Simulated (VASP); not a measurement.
# CaI (P-6m2) in VASP: further runs, part 2 of 2

VASP 6.6.1. The steps go on from the part before.

## Step 4: Single point, LDA

This run uses another cell than the first one, of 32.26 Å³/atom.

Input file INCAR:

```
SYSTEM = CaI
PREC     = Accurate       ! precision mode
ENCUT    = 500            ! plane-wave cutoff, eV
EDIFF    = 1E-6           ! SCF threshold, eV
ISMEAR   = 1              ! smearing method
SIGMA    = 0.05           ! smearing width, eV
LREAL    = .FALSE.        ! projectors in reciprocal space
LASPH    = .TRUE.         ! aspherical terms in the spheres
NELM     = 120            ! most SCF steps
ALGO     = Normal         ! electronic algorithm
ISIF     = 2              ! what is computed and relaxed
LWAVE    = .FALSE.        ! write WAVECAR
LCHARG   = .FALSE.        ! write CHGCAR
NBANDS   = 16             ! bands
GGA_COMPAT= .FALSE.
```

Input file KPOINTS:

```
regular mesh
0
G
  8 8 6
  0 0 0
```

Input file POSCAR:

```
CaI
1.0
    4.0717478860      0.0000000000      0.0000000000
   -2.0358739430      3.5262376325      0.0000000000
    0.0000000000      0.0000000000      4.4933830638
Ca I
1 1
Direct
    0.0000000000      0.0000000000      0.5000000000
    0.6666666667      0.3333333333      0.0000000000
```

Potentials or basis: VASP PAW LDA potentials, release 64 (Ca_sv, I).

Command:

```sh
> cat potpaw_LDA.64/Ca_sv/POTCAR potpaw_LDA.64/I/POTCAR > POTCAR
> mpirun -np 1 vasp_std > vasp.out
```

OUTCAR:

```text
SYSTEM = CaI
   PREC = Accurate
   ENCUT = 500
   EDIFF = 1E-6
   ISMEAR = 1
   LREAL = .FALSE.
   LASPH = .TRUE.
   NELM = 120
   ISIF = 2

 ion  position               nearest neighbor table
   1  0.000  0.000  0.500-   2 3.25   2 3.25   2 3.25   2 3.25   2 3.25   2 3.25
   2  0.667  0.333  0.000-   1 3.25   1 3.25   1 3.25   1 3.25   1 3.25   1 3.25

  LATTYP: Found a hexagonal cell.
 ALAT       =     4.0717478860
 C/A-ratio  =     1.1035513960

  Lattice vectors:

 A1 = (   4.0717478860,   0.0000000000,   0.0000000000)
 A2 = (  -2.0358739430,   3.5262376325,   0.0000000000)
 A3 = (   0.0000000000,   0.0000000000,   4.4933830638)

Analysis of symmetry for initial positions (statically):
=====================================================================
 Subroutine PRICEL returns:
 Original cell was already a primitive cell.

 Routine SETGRP: Setting up the symmetry group for a
 hexagonal supercell.

 Subroutine GETGRP returns: Found 12 space group operations
 (whereof 12 operations were pure point group operations)
 out of a pool of 24 trial point group operations.

The static configuration has the point symmetry D_3h.

Analysis of symmetry for dynamics (positions and initial velocities):
=====================================================================
 Subroutine PRICEL returns:
 Original cell was already a primitive cell.

 Routine SETGRP: Setting up the symmetry group for a
 hexagonal supercell.

 Subroutine GETGRP returns: Found 12 space group operations
 (whereof 12 operations were pure point group operations)
 out of a pool of 24 trial point group operations.

The dynamic configuration has the point symmetry D_3h.

 Subroutine INISYM returns: Found 12 space group operations
 (whereof 12 operations are pure point group operations),
 and found     1 'primitive' translations

----------------------------------------------------------------------------------------

                                     Primitive cell

  volume of cell :      64.5158

[... 104 lines left out ...]
   EFERMI_NEDOS =   21; number of points for ismear=-14 and -15
   IALGO  =     38    algorithm
   IMIX   =      4    mixing-type and parameters
     AMIX     =   0.40;   BMIX     =  1.00
     AMIX_MAG =   1.60;   BMIX_MAG =  1.00
  volume/ion in A,a.u.               =      32.26       217.69
  Fermi-wavevector in a.u.,A,eV,Ry     =   1.049548  1.983359 14.987525  1.101552
  Thomas-Fermi vector in A             =   2.184516
   LORBIT       =      0    0 simple, 1 ext, 2 COOP (PROOUT), +10 PAW based schemes
   GGA     = CA    functional components
   LHFCALC =     F    Hartree Fock is set to
   AEXX    =    0.0000 exact exchange contribution
   IVDW    =     0    specifies the selected vdW correction
   LEPSILON=     F    determine dielectric tensor
   LRPA    =     F    only Hartree local field effects (RPA)
 non-spin polarized calculation
 Methfessel and Paxton  Order N= 1 SIGMA  =   0.05
  energy-cutoff  :      500.00
  volume of cell :       64.52
 maximum number of plane-waves:      1660
 NGX is ok and might be reduce to    30

 number of electron      16.9999998 magnetization

 Free energy of the ion-electron system (eV)
  ---------------------------------------------------
  ext. energy  EPLUGINS =         0.00000000
  ---------------------------------------------------
  free energy    TOTEN  =        -6.42115797 eV

  energy without entropy =       -6.42056360  energy(sigma->0) =       -6.42095985

 E-fermi :   5.8024     XC(G=0):  -9.2022

 val. band max:        5.7391353001   @ k =   0.3750   0.2500   0.5000
 cond. band min:       5.8146547206   @ k =   0.2500   0.1250   0.3333
 fundamental gap:      0.0755194205
 Fermi energy:         5.8023886121

 k-point     1 :       0.0000    0.0000    0.0000
  band No.  band energies     occupation
      1     -35.9414      2.00000
      2     -17.3106      2.00000
      3     -17.2134      2.00000
      4     -17.2134      2.00000
      5      -9.4906      2.00000
      6       0.9790      2.00000
[... 433 lines left out ...]
      3     -17.2859      2.00000
      4     -17.2285      2.00000
      5      -8.9364      2.00000
      6      -0.1900      2.00000
[... 8 lines left out ...]
     15      10.1597      0.00000
     16      11.2955      0.00000

 [... further k-points ...]
[... 5 lines left out ...]
  --------------------------------------------------------------------------------------
  -------------------------------------------------------------------------------------
  Total       -0.7940729     -0.7940731     -0.8401545      0.0000000      0.0000000      0.0000000
  in kB      -19.7199155    -19.7199214    -20.8643003      0.0000000      0.0000000      0.0000000
  external PRESSURE =     -20.1013791 kB  Pullay stress =       0.0000000 kB

 VOLUME and BASIS-vectors are now :
 -----------------------------------------------------------------------------
  energy-cutoff  :      500.00
  volume of cell :       64.52
      direct lattice vectors                 reciprocal lattice vectors
     4.071747886  0.000000000  0.000000000     0.245594774  0.141794187  0.000000000
    -2.035873943  3.526237632  0.000000000     0.000000000  0.283588375  0.000000000
     0.000000000  0.000000000  4.493383064     0.000000000  0.000000000  0.222549466

 POSITION                                       TOTAL-FORCE (eV/Angst)
 -----------------------------------------------------------------------------------
      0.00000      0.00000      2.24669        -0.000000     -0.000000      0.000000
      2.03587      1.17541      0.00000         0.000000      0.000000      0.000000
 -----------------------------------------------------------------------------------
    total drift:                               -0.000000     -0.000003      0.000000

  FREE ENERGIE OF THE ION-ELECTRON SYSTEM (eV)
  ---------------------------------------------------
  free  energy   TOTEN  =        -6.4211579740 eV

  energy  without entropy=       -6.4205636049  energy(sigma->0) =       -6.42095985
```

OSZICAR:

```text
N       E                     dE             d eps       ncg     rms          rms(c)
DAV:   1     0.116796433287E+03    0.11680E+03   -0.74034E+03  1280   0.883E+02
DAV:   2     0.271570338853E+00   -0.11652E+03   -0.11243E+03  1648   0.242E+02
DAV:   3    -0.639490260266E+01   -0.66665E+01   -0.66139E+01  2360   0.487E+01
DAV:   4    -0.650782128369E+01   -0.11292E+00   -0.11291E+00  1432   0.613E+00
DAV:   5    -0.651119404817E+01   -0.33728E-02   -0.33727E-02  2096   0.853E-01    0.447E+00
DAV:   6    -0.643158519636E+01    0.79609E-01   -0.13085E-01  1592   0.267E+00    0.281E+00
DAV:   7    -0.642252406361E+01    0.90611E-02   -0.66531E-02  1656   0.202E+00    0.678E-01
DAV:   8    -0.642115452955E+01    0.13695E-02   -0.76932E-03  1528   0.795E-01    0.131E-01
DAV:   9    -0.642116457003E+01   -0.10040E-04   -0.46995E-04  2064   0.146E-01    0.319E-02
DAV:  10    -0.642115782560E+01    0.67444E-05   -0.42210E-05  1504   0.543E-02    0.117E-02
DAV:  11    -0.642115797405E+01   -0.14845E-06   -0.20740E-06  1632   0.983E-03
   1 F= -.64211580E+01 E0= -.64209599E+01  d E =-.594369E-03
```

Run time: 29 s. Hardware: 1 thread of Intel Xeon 8481C, shared host; peak memory 0.18 GiB.

Results:

- Free energy: -6.4212 eV
- Pressure: -2.0 GPa
- Band gap on the k mesh: zero (an odd number of electrons rules out a gap without spin polarisation)

Stress tensor (GPa, compression positive):
```
-1.97  0.00  0.00
 0.00 -1.97  0.00
 0.00  0.00 -2.09
```

Levels at points of the mesh, in eV from the Fermi level:
| k point | band 6 | band 7 | band 8 | band 9 | band 10 | band 11 | band 12 | band 13 |
| --- | --- | --- | --- | --- | --- | --- | --- | --- |
| (0.00, 0.00, 0.00) | -4.82 | -3.60 | -3.60 | -1.43 | 0.60 | 2.30 | 2.30 | 2.46 |
| (0.50, 0.00, 0.00) | -6.59 | -4.69 | -4.12 | -0.25 | 1.24 | 1.98 | 2.21 | 3.07 |
| (0.00, 0.00, 0.50) | -6.74 | -3.47 | -3.47 | 1.47 | 1.47 | 1.51 | 2.20 | 2.20 |
| (0.50, 0.00, 0.50) | -6.13 | -5.69 | -4.30 | -0.55 | 1.67 | 2.33 | 3.29 | 3.59 |

Caveat: spin-orbit coupling is left out, which moves the levels of the heavy elements; an odd number of electrons without spin polarisation forces a metal; a magnetic or distorted state may lie lower.

## Step 5: Overview

```csv
cell,gap on the mesh (eV),pressure (GPa)
"a = 4.183, b = 4.183, c = 4.617 Å, angles 90.0, 90.0, 120.0°, 2 atoms",none,-3.5
"a = 4.255, b = 4.255, c = 4.695 Å, angles 90.0, 90.0, 120.0°, 2 atoms",none,-4.1
"a = 4.072, b = 4.072, c = 4.493 Å, angles 90.0, 90.0, 120.0°, 2 atoms",none,-2.0
```

Alike in all rows: task single point; level LDA; potentials or basis VASP PAW LDA potentials, release 64 (Ca_sv, I); no spin polarisation; k mesh 8 × 8 × 6; cutoff (eV) 500; smearing methfessel-paxton 0.05 eV.

Caveats: spin-orbit coupling is left out, which moves the levels of the heavy elements; an odd number of electrons without spin polarisation forces a metal; a magnetic or distorted state may lie lower; the cell stands under tension (at least some runs).

Total energies depend on the potentials used, so only differences within one code and one set of settings carry meaning.

The gap in the log of VASP goes by the Fermi energy; the results here count the filled bands.